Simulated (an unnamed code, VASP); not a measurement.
# Si12O23: VASP beside the unnamed code

Contents of INCAR:

```
ALGO = Normal ; EDIFF = 1E-7
EDIFFG = -0.03 ; ENCUT = 520
GGA = PE ; IBRION = 2
ISIF = 2 ; ISMEAR = 0
LASPH = True ; LCHARG = False
LREAL = Auto ; LUSENCCL = False
LWAVE = False ; NELM = 80
NSW = 80 ; PREC = Accurate
SIGMA = 0.02
```

Contents of KPOINTS:

```
k-points
0
Gamma
  2 2 2
```

POSCAR

```
Si12O23
1.0
   -2.4570000000      4.2556490000      5.4060000000
    4.9140000000      0.0000000000      5.4060000000
    4.9140000000      8.5112980000      0.0000000000
Si O
12 23
Direct
    0.9312185000      0.4072357000      0.0283077000
    0.5594902000      0.1051336000      0.9481111000
    0.0018418000      0.0009938000      0.2651632000
    0.9334183000      0.4064590000      0.5286134000
    0.5681905000      0.1028330000      0.4493923000
   -0.0068626000      0.0014888000      0.7653505000
    0.4261166000      0.9013157000      0.2895098000
    0.0651700000      0.5992207000      0.2008777000
    0.4970942000      0.4941082000      0.5113968000
    0.4245076000      0.9032378000      0.7840366000
    0.0727687000      0.5949482000      0.7063499000
    0.5016229000      0.5059931000      0.0151892000
    0.0372070000      0.1784995000      0.1190927000
    0.9825654000      0.5723448000      0.0854068000
    0.3119555000      0.5621888000      0.1378323000
    0.4548740000      0.3281767000      0.9756595000
    0.5159259000      0.9362238000      0.1158671000
    0.1871578000      0.9256516000      0.3293140000
    0.0347469000      0.1824133000      0.6169765000
    0.9815659000      0.5689499000      0.5844208000
    0.3095742000      0.5847512000      0.6342753000
    0.4709425000      0.3111949000      0.4740484000
    0.5230618000      0.9276775000      0.6092752000
    0.1998922000      0.9328653000      0.8270715000
    0.5328337000      0.6803014000      0.3703333000
    0.4799383000      0.0685036000      0.3301801000
    0.9581232000      0.8174487000      0.2248375000
    0.0173554000      0.4307705000      0.3615137000
    0.6899810000      0.4183476000      0.5809639000
    0.5294251000      0.6783730000      0.8683539000
    0.4824334000      0.0664388000      0.8335162000
    0.8034836000      0.0772463000      0.8873387000
    0.9692556000      0.8139434000      0.7251091000
    0.0132455000      0.4335555000      0.8554296000
    0.6924982000      0.4217832000      0.0823309000
```

Input for the unnamed code:

```yaml
crystal:
  lattice:
    - [-2.457, 4.255649, 5.406]
    - [4.914, 0.0, 5.406]
    - [4.914, 8.511298, 0.0]
  atoms:
    - { symbol: Si, position: [0.9312185, 0.4072357, 0.0283077] }
    - { symbol: Si, position: [0.5594902, 0.1051336, 0.9481111] }
    - { symbol: Si, position: [0.0018418, 0.0009938, 0.2651632] }
    - { symbol: O, position: [0.037207, 0.1784995, 0.1190927] }
    - { symbol: O, position: [0.9825654, 0.5723448, 0.0854068] }
    - { symbol: O, position: [0.3119555, 0.5621888, 0.1378323] }
    - { symbol: O, position: [0.454874, 0.3281767, 0.9756595] }
    - { symbol: O, position: [0.5159259, 0.9362238, 0.1158671] }
    - { symbol: O, position: [0.1871578, 0.9256516, 0.329314] }
    - { symbol: Si, position: [0.9334183, 0.406459, 0.5286134] }
    - { symbol: Si, position: [0.5681905, 0.102833, 0.4493923] }
    - { symbol: Si, position: [-0.0068626, 0.0014888, 0.7653505] }
    - { symbol: O, position: [0.0347469, 0.1824133, 0.6169765] }
    - { symbol: O, position: [0.9815659, 0.5689499, 0.5844208] }
    - { symbol: O, position: [0.3095742, 0.5847512, 0.6342753] }
    - { symbol: O, position: [0.4709425, 0.3111949, 0.4740484] }
    - { symbol: O, position: [0.5230618, 0.9276775, 0.6092752] }
    - { symbol: O, position: [0.1998922, 0.9328653, 0.8270715] }
    - { symbol: Si, position: [0.4261166, 0.9013157, 0.2895098] }
    - { symbol: Si, position: [0.06517, 0.5992207, 0.2008777] }
    - { symbol: Si, position: [0.4970942, 0.4941082, 0.5113968] }
    - { symbol: O, position: [0.5328337, 0.6803014, 0.3703333] }
    - { symbol: O, position: [0.4799383, 0.0685036, 0.3301801] }
    - { symbol: O, position: [0.9581232, 0.8174487, 0.2248375] }
    - { symbol: O, position: [0.0173554, 0.4307705, 0.3615137] }
    - { symbol: O, position: [0.689981, 0.4183476, 0.5809639] }
    - { symbol: Si, position: [0.4245076, 0.9032378, 0.7840366] }
    - { symbol: Si, position: [0.0727687, 0.5949482, 0.7063499] }
    - { symbol: Si, position: [0.5016229, 0.5059931, 0.0151892] }
    - { symbol: O, position: [0.5294251, 0.678373, 0.8683539] }
    - { symbol: O, position: [0.4824334, 0.0664388, 0.8335162] }
    - { symbol: O, position: [0.8034836, 0.0772463, 0.8873387] }
    - { symbol: O, position: [0.9692556, 0.8139434, 0.7251091] }
    - { symbol: O, position: [0.0132455, 0.4335555, 0.8554296] }
    - { symbol: O, position: [0.6924982, 0.4217832, 0.0823309] }
basis:
  ecutwfc: 420.0
kpoints:
  mp_grid: { grid: [2, 2, 2] }
hamiltonian:
  xc: pbe
  pseudopotentials: { kind: paw, paw: { folder: soft_1 } }
scf:
  occupations: { method: gaussian, width: 0.02 }
  lower_state_search: "off"
relax:
  f_tol: 0.03
  max_steps: 60
  adjacent_minimum: "off"
output:
  write_density: true
  write_potential: true
  elf: true
  volumetric_format: npy
```

Alike in both runs: task relaxation of the atoms; functional PBE; k mesh 2 × 2 × 2; occupations gaussian, width 0.02 eV; no spin polarisation.

|  | VASP | unnamed code |
| --- | --- | --- |
| version | VASP 6.6.1 | unnamed code |
| potentials or method | VASP PAW PBE potentials, release 64 (Si, O) | scalar-relativistic, plane waves, PAW |
| plane-wave cutoff (eV) | 520 | 420 |
| valence electrons in the cell | 186 | 186 |

```csv
,VASP,unnamed code,unnamed code less VASP
"gap on the k mesh at the Fermi level, each at its own relaxed structure (eV)",5.66,5.63,-0.025
```

The k mesh is coarse, so the values compare programs but aren't converged.

Cost of the runs:

|  | VASP | unnamed code |
| --- | --- | --- |
| wall time | not given | 49 s |
| run on | 1 MPI rank | 4 threads |
| processor | Intel Xeon 8481C | Intel Xeon Platinum 8175M (Skylake/Cascade Lake) |
| GPUs | 1 NVIDIA H100 GPU | none |
| launch command | `mpirun -np 1 vasp_std > vasp.out` | `dft run input.yaml --threads 4 --pin off --max-ram 10240MiB --backend cpu --events-out ev --progress --plain --runs-dir out` |

Each time is that of a single run on a host shared with other jobs, which can slow it. The unnamed code's time covers its whole relaxation, of 7 steps. The unnamed code was a development build.
